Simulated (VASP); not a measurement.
# CoPdO2 (R-3m) in VASP: further runs

The runs below take CoPdO2 through single point, with LDA.

Everything below comes from runs of VASP 6.6.1. Logs are shortened: lines on timing, memory, paths and dates and some standing lists are left out, and cuts for length are marked.

**1. The cell of the first run**

The structure is trigonal, space group R-3m (No. 166). The conventional cell has a = 2.805 Å, b = 2.805 Å, c = 17.508 Å, α = 90.00°, β = 90.00°, γ = 120.00°. Within 2.6 Å of Pd (site symmetry -3m) lie 2 O at 1.97 Å. Within 2.5 Å of Co (site symmetry -3m) lie 6 O at 1.88 Å. Within 2.5 Å of O (site symmetry 3m) lie 3 Co at 1.88 Å and 1 Pd at 1.97 Å and 3 O at 2.49 Å.

**2. Single point, LDA, collinear spin, ferromagnetic start (9.94 Å³/atom)**

INCAR

```
PREC = Accurate ; ENCUT = 520
EDIFF = 1E-6 ; ISMEAR = -1
SIGMA = 0.05 ; LREAL = False
LASPH = True ; NELM = 150
ALGO = Fast ; ISIF = 2
LWAVE = False ; LCHARG = False
ISPIN = 2 ; MAGMOM = 0 2 0 0
LORBIT = 11 ; LMAXMIX = 4
GGA = CA ; NBANDS = 28
```

KPOINTS

```
regular mesh
0
Gamma
  11 11 11
```

POSCAR

```
CoPdO2
1.0
    1.4024635453      0.8097127054      5.8361502750
   -1.4024635453      0.8097127054      5.8361502750
    0.0000000000     -1.6194254107      5.8361502750
Pd Co O
1 1 2
Direct
    0.0000000000      0.0000000000      0.0000000000
    0.5000000000      0.5000000000      0.5000000000
    0.1124760000      0.1124760000      0.1124760000
    0.8875240000      0.8875240000      0.8875240000
```

Potentials or basis: VASP PAW LDA potentials, release 64 (Pd, Co, O).

The run is started by

```sh
cat potpaw_LDA.64/Pd/POTCAR potpaw_LDA.64/Co/POTCAR potpaw_LDA.64/O/POTCAR > POTCAR
mpirun -np 1 vasp_std > vasp.out
```

OUTCAR:

```text
PREC = Accurate
   ENCUT = 520
   EDIFF = 1E-6
   ISMEAR = -1
   LREAL = False
   LASPH = True
   NELM = 150
   ISIF = 2
   ISPIN = 2
   LORBIT = 11
   GGA = CA

 ion  position               nearest neighbor table
   1  0.000  0.000  0.000-   3 1.97   4 1.97
   2  0.500  0.500  0.500-   3 1.88   4 1.88   3 1.88   3 1.88   4 1.88   4 1.88
   3  0.112  0.112  0.112-   2 1.88   2 1.88   2 1.88   1 1.97
   4  0.888  0.888  0.888-   2 1.88   2 1.88   2 1.88   1 1.97

  LATTYP: Found a trigonal (rhomboedric) cell.
 ALAT       =     6.0566648160
 COS(alpha) =     0.8927626487

  Lattice vectors:

 A1 = (   1.4024635453,   0.8097127054,   5.8361502750)
 A2 = (  -1.4024635453,   0.8097127054,   5.8361502750)
 A3 = (   0.0000000000,  -1.6194254107,   5.8361502750)

Analysis of symmetry for initial positions (statically):
=====================================================================
 Subroutine PRICEL returns:
 Original cell was already a primitive cell.

 Routine SETGRP: Setting up the symmetry group for a
 trigonal (rhombohedral) supercell.

 Subroutine GETGRP returns: Found 12 space group operations
 (whereof 12 operations were pure point group operations)
 out of a pool of 12 trial point group operations.

The static configuration has the point symmetry D_3d.

Analysis of symmetry for dynamics (positions and initial velocities):
=====================================================================
 Subroutine PRICEL returns:
 Original cell was already a primitive cell.

 Routine SETGRP: Setting up the symmetry group for a
 trigonal (rhombohedral) supercell.

 Subroutine GETGRP returns: Found 12 space group operations
 (whereof 12 operations were pure point group operations)
 out of a pool of 12 trial point group operations.

The dynamic configuration has the point symmetry D_3d.

Analysis of structural, dynamic, and magnetic symmetry:
=====================================================================
 Subroutine PRICEL returns:
 Original cell was already a primitive cell.

 Routine SETGRP: Setting up the symmetry group for a
 trigonal (rhombohedral) supercell.

 Subroutine GETGRP returns: Found 12 space group operations
 (whereof 12 operations were pure point group operations)
 out of a pool of 12 trial point group operations.

The overall configuration has the point symmetry D_3d.

 Subroutine INISYM returns: Found 12 space group operations
 (whereof 12 operations are pure point group operations),
 and found     1 'primitive' translations

----------------------------------------------------------------------------------------

                                     Primitive cell

  volume of cell :      39.7649

  direct lattice vectors                    reciprocal lattice vectors
     1.402463545  0.809712705  5.836150275     0.356515506  0.205834323  0.057115276
    -1.402463545  0.809712705  5.836150275    -0.356515506  0.205834323  0.057115276
     0.000000000 -1.619425411  5.836150275     0.000000000 -0.411668646  0.057115276

  length of vectors
     6.056664816  6.056664816  6.056664816     0.415611873  0.415611873  0.415611873

  position of ions in fractional coordinates (direct lattice)
     0.000000000  0.000000000  0.000000000
     0.500000000  0.500000000  0.500000000
     0.112476000  0.112476000  0.112476000
     0.887524000  0.887524000  0.887524000

  ion indices of the primitive-cell ions
   primitive index   ion index
                 1           1
                 2           2
                 3           3
                 4           4

----------------------------------------------------------------------------------------

 KPOINTS: regular mesh

Automatic generation of k-mesh.
 Grid dimensions read from file:
 generate k-points for:   11   11   11

 Generating k-lattice:

  Cartesian coordinates                     Fractional coordinates (reciprocal lattice)
     0.032410501  0.018712211  0.005192298     0.090909091  0.000000000 -0.000000000
    -0.032410501  0.018712211  0.005192298     0.000000000  0.090909091 -0.000000000
     0.000000000 -0.037424422  0.005192298    -0.000000000 -0.000000000  0.090909091

  Length of vectors
     0.037782898  0.037782898  0.037782898

  Shift w.r.t. Gamma in fractional coordinates (k-lattice)
     0.000000000  0.000000000  0.000000000

 Subroutine IBZKPT returns following result:
 ===========================================

 Found    146 irreducible k-points:

 Following reciprocal coordinates:
            Coordinates               Weight
  0.000000  0.000000  0.000000      1.000000
  0.090909  0.000000  0.000000      6.000000
  0.181818  0.000000  0.000000      6.000000
  0.272727  0.000000  0.000000      6.000000
  0.363636 -0.000000  0.000000      6.000000
  0.454545  0.000000  0.000000      6.000000
[... 16 lines left out ...]
 -0.272727  0.181818 -0.000000     12.000000
 -0.181818  0.181818  0.000000      6.000000
 [... further k-points ...]
   k-points           NKPTS =    146   k-points in BZ     NKDIM =    146   number of bands    NBANDS=     28
   number of dos      NEDOS =    301   number of ions     NIONS =      4
   total plane-waves  NPLWV = 110592
   dimension x,y,z NGX =    48 NGY =   48 NGZ =   48
   dimension x,y,z NGXF=    96 NGYF=   96 NGZF=   96
   ions per type =               1   1   2
   NGX,Y,Z   is equivalent  to a cutoff of  13.18, 13.18, 13.18 a.u.
   NGXF,Y,Z  is equivalent  to a cutoff of  26.35, 26.35, 26.35 a.u.
 SYSTEM =  unknown system
   PREC   = accura    normal or accurate (medium, high low for compatibility)
   ISTART =      0    job   : 0-new  1-cont  2-samecut
   ICHARG =      2    charge: 1-file 2-atom 10-const
   ISPIN  =      2    spin polarized calculation?
   LNONCOLLINEAR =      F non collinear calculations
   LSORBIT =      F    spin-orbit coupling
   LASPH  =      T    aspherical Exc in radial PAW
   ENCUT  =  520.0 eV  38.22 Ry    6.18 a.u.  11.26 11.26 11.26*2*pi/ulx,y,z
   NELM   =    150;   NELMIN=  2; NELMDL= -5     # of ELM steps
   EDIFF  = 0.1E-05   stopping-criterion for ELM
   LREAL  =      F    real-space projection
   EDIFFG = 0.1E-04   stopping-criterion for IOM
   NSW    =      0    number of steps for IOM
   IBRION =     -1    ionic relax: 0-MD 1-quasi-New 2-CG
   NFREE  =      0    steps in history (QN), initial steepest desc. (CG)
   ISIF   =      2    stress and relaxation
   ISYM   =      2    0-nonsym 1-usesym 2-fastsym
   POTIM  = 0.5000    time-step for ionic-motion
   TEBEG  =    0.0;   TEEND  =   0.0 temperature during run
   PSTRESS=    0.0 pullay stress
   NELECT =      31.0000    total number of electrons
   NUPDOWN=      -1.0000    fix difference up-down
   EMIN   =  10.00;   EMAX   =-10.00  energy-range for DOS
   EFERMI =   0.00;   METHOD = LEGACY
   ISMEAR =    -1;   SIGMA  =   0.05  broadening in eV -4-tet -1-fermi 0-gaus
   EFERMI_NEDOS =   21; number of points for ismear=-14 and -15
   IALGO  =     68    algorithm
   IMIX   =      4    mixing-type and parameters
     AMIX     =   0.40;   BMIX     =  1.00
     AMIX_MAG =   1.60;   BMIX_MAG =  1.00
  volume/ion in A,a.u.               =       9.94        67.09
  Fermi-wavevector in a.u.,A,eV,Ry     =   1.506706  2.847262 30.887460  2.270164
  Thomas-Fermi vector in A             =   2.617389
   LORBIT       =     11    0 simple, 1 ext, 2 COOP (PROOUT), +10 PAW based schemes
   GGA     = CA    functional components
   LHFCALC =     F    Hartree Fock is set to
   AEXX    =    0.0000 exact exchange contribution
   IVDW    =     0    specifies the selected vdW correction
   LEPSILON=     F    determine dielectric tensor
   LRPA    =     F    only Hartree local field effects (RPA)
 spin polarized calculation
 RMM-DIIS sequential band-by-band and
  energy-cutoff  :      520.00
  volume of cell :       39.76
 maximum number of plane-waves:      1086
 NGX is ok and might be reduce to    48

 number of electron      31.0000007 magnetization      -0.0154589

 number of electron      31.0000007 magnetization       0.0000147

 Free energy of the ion-electron system (eV)
  ---------------------------------------------------
  ext. energy  EPLUGINS =         0.00000000
  ---------------------------------------------------
  free energy    TOTEN  =       -29.89043389 eV

  energy without entropy =      -29.88815675  energy(sigma->0) =      -29.88929532

 E-fermi :   8.0164     XC(G=0): -13.1557

 val. band max:        7.8847577574   @ k =  -0.1818   0.1818   0.0000
 cond. band min:       8.2956435627   @ k =   0.4545   0.4545   0.0000
 fundamental gap:      0.4108858053
 Fermi energy:         8.0164171715

 spin component 1

 k-point     1 :       0.0000    0.0000    0.0000
  band No.  band energies     occupation
      1     -12.9904      1.00000
      2     -10.8792      1.00000
      3      -0.9038      1.00000
      4       1.6541      1.00000
      5       1.6541      1.00000
      6       2.7390      1.00000
[... 19 lines left out ...]
     26      27.6347      0.00000
     27      29.9245      0.00000
[... 667 lines left out ...]
      5       1.6675      1.00000
      6       2.2243      1.00000
[... 19 lines left out ...]
     26      26.4204      0.00000
     27      26.9450      0.00000

 [... further k-points ...]

 spin component 2

 k-point     1 :       0.0000    0.0000    0.0000
  band No.  band energies     occupation
      1     -12.9904      1.00000
      2     -10.8791      1.00000
      3      -0.9038      1.00000
      4       1.6542      1.00000
      5       1.6542      1.00000
      6       2.7390      1.00000
[... 19 lines left out ...]
     26      27.6347      0.00000
     27      29.9245      0.00000
[... 667 lines left out ...]
      5       1.6675      1.00000
      6       2.2243      1.00000
[... 19 lines left out ...]
     26      26.4204      0.00000
     27      26.9450      0.00000

 [... further k-points ...]

 [bands above 27 left out]

------------------------ aborting loop because EDIFF is reached ----------------------------------------

  FORCE on cell =-STRESS in cart. coord.  units (eV):
  Direction    XX          YY          ZZ          XY          YZ          ZX
  --------------------------------------------------------------------------------------
  -------------------------------------------------------------------------------------
  Total       -1.0435382     -1.0435382     -0.9290344     -0.0000000     -0.0000000     -0.0000000
  in kB      -42.0454206    -42.0454206    -37.4319226     -0.0000000     -0.0000000     -0.0000000
  external PRESSURE =     -40.5075880 kB  Pullay stress =       0.0000000 kB

 VOLUME and BASIS-vectors are now :
 -----------------------------------------------------------------------------
  energy-cutoff  :      520.00
  volume of cell :       39.76
      direct lattice vectors                 reciprocal lattice vectors
     1.402463545  0.809712705  5.836150275     0.356515506  0.205834323  0.057115276
    -1.402463545  0.809712705  5.836150275    -0.356515506  0.205834323  0.057115276
     0.000000000 -1.619425411  5.836150275     0.000000000 -0.411668646  0.057115276

 POSITION                                       TOTAL-FORCE (eV/Angst)
 -----------------------------------------------------------------------------------
      0.00000      0.00000      0.00000        -0.000000     -0.000000      0.000000
      0.00000      0.00000      8.75423         0.000000      0.000000      0.000000
      0.00000      0.00000      1.96928        -0.000000      0.000000      0.073941
      0.00000      0.00000     15.53917        -0.000000     -0.000000     -0.073941
 -----------------------------------------------------------------------------------
    total drift:                                0.000000      0.000000     -0.000000

  FREE ENERGIE OF THE ION-ELECTRON SYSTEM (eV)
  ---------------------------------------------------
  free  energy   TOTEN  =       -29.8904338862 eV

  energy  without entropy=      -29.8881567489  energy(sigma->0) =      -29.88929532

 total charge

# of ion       s       p       d       tot
------------------------------------------
    1        0.503   0.520   8.463   9.486
    2        0.456   0.722   7.404   8.582
    3        1.547   3.443   0.000   4.990
    4        1.547   3.443   0.000   4.990
--------------------------------------------------
tot          4.054   8.126  15.867  28.047

 magnetization (x)

# of ion       s       p       d       tot
------------------------------------------
    1       -0.000  -0.000  -0.000  -0.000
    2       -0.000  -0.000   0.000   0.000
    3        0.000  -0.000   0.000  -0.000
    4        0.000  -0.000   0.000  -0.000
--------------------------------------------------
tot         -0.000  -0.000   0.000   0.000
```

It took 35 min on 1 thread of Oxide Virtual Turin-like, shared host; peak memory 0.43 GiB.

What came out:

| Quantity | Value |
| --- | --- |
| Free energy | -29.8904 eV |
| Pressure | -4.1 GPa |
| Largest force | 0.074 eV/Å |
| Net moment | 0.00 μB per cell |
| Valence electrons inside the program's atomic spheres | Pd 9.49; Co 8.58; O 4.99 |

Forces in eV/Å, atoms in the order of the input:
```
Pd   0.000  0.000  0.000
Co   0.000  0.000  0.000
O    0.000  0.000  0.074
O    0.000  0.000 -0.074
```

Stress tensor (GPa, compression positive):
```
-4.20  0.00  0.00
 0.00 -4.20  0.00
 0.00  0.00 -3.74
```

Levels at points of the mesh, in eV from the Fermi level:
Spin up:
```tsv
k point	band 13	band 14	band 15	band 16	band 17	band 18	band 19	band 20
(0.00, 0.00, 0.00)	-1.64	-1.41	-1.41	-0.85	2.26	2.26	3.31	6.48
```
Spin down:
| k point | band 13 | band 14 | band 15 | band 16 | band 17 | band 18 | band 19 | band 20 |
| --- | --- | --- | --- | --- | --- | --- | --- | --- |
| (0.00, 0.00, 0.00) | -1.64 | -1.41 | -1.41 | -0.85 | 2.26 | 2.26 | 3.31 | 6.48 |

Caveat: the cell stands under tension; the moments typed at the start vanished in this run; semilocal functionals often make such compounds metallic where correlation or magnetic order opens a gap, which also shifts bond lengths.

**3. Single point, LDA, collinear spin, ferromagnetic start (10.15 Å³/atom)**

This run uses another cell than the first one, of 10.15 Å³/atom.

INCAR

```
SYSTEM = CoPdO2
PREC = Accurate
ENCUT = 520
EDIFF = 1E-6
ISMEAR = -1
SIGMA = 0.05
LREAL = .False.
LASPH = .True.
NELM = 150
ALGO = Fast
ISIF = 2
LWAVE = .False.
LCHARG = .False.
ISPIN = 2
MAGMOM = 0 2 0 0
LORBIT = 11
LMAXMIX = 4
GGA = CA
NBANDS = 28
```

KPOINTS

```
regular mesh
0
Gamma
  11 11 11
  0 0 0
```

POSCAR

```
CoPdO2
1.0
    1.4123403745      0.8154150954      5.8772512790
   -1.4123403745      0.8154150954      5.8772512790
    0.0000000000     -1.6308301908      5.8772512790
Pd Co O
1 1 2
Direct
    0.0000000000      0.0000000000      0.0000000000
    0.5000000000      0.5000000000      0.5000000000
    0.1124760000      0.1124760000      0.1124760000
    0.8875240000      0.8875240000      0.8875240000
```

Potentials or basis: VASP PAW LDA potentials, release 64 (Pd, Co, O).

The run is started by

```sh
cat potpaw_LDA.64/Pd/POTCAR potpaw_LDA.64/Co/POTCAR potpaw_LDA.64/O/POTCAR > POTCAR
mpirun -np 1 vasp_std > vasp.out
```

It took 36 min on 1 thread of Oxide Virtual Turin-like, shared host; peak memory 0.43 GiB.

It converged, with:

```
Free energy                                           : -29.8567 eV
Pressure                                              : -9.1 GPa
Largest force                                         : 0.152 eV/Å
Net moment                                            : 0.00 μB per cell
Valence electrons inside the program's atomic spheres : Pd 9.44; Co 8.51; O 4.97
```

Forces on the atoms (eV/Å):
```
Pd   0.000  0.000  0.000
Co   0.000  0.000  0.000
O    0.000  0.000  0.152
O    0.000  0.000 -0.152
```

Stress tensor (GPa, compression positive):
```
-8.77  0.00  0.00
 0.00 -8.77  0.00
 0.00  0.00 -9.85
```

Levels at points of the mesh, in eV from the Fermi level:
Spin up:
```tsv
k point	band 14	band 15	band 16	band 17	band 18	band 19
(0.00, 0.00, 0.00)	-1.37	-1.37	-0.83	2.19	2.19	3.18
```
Spin down:
```tsv
k point	band 13	band 14	band 15	band 16	band 17	band 18	band 19	band 20
(0.00, 0.00, 0.00)	-1.59	-1.37	-1.37	-0.83	2.19	2.19	3.18	6.44
```

Caveat: the cell stands under tension; the moments typed at the start vanished in this run; semilocal functionals often make such compounds metallic where correlation or magnetic order opens a gap, which also shifts bond lengths.
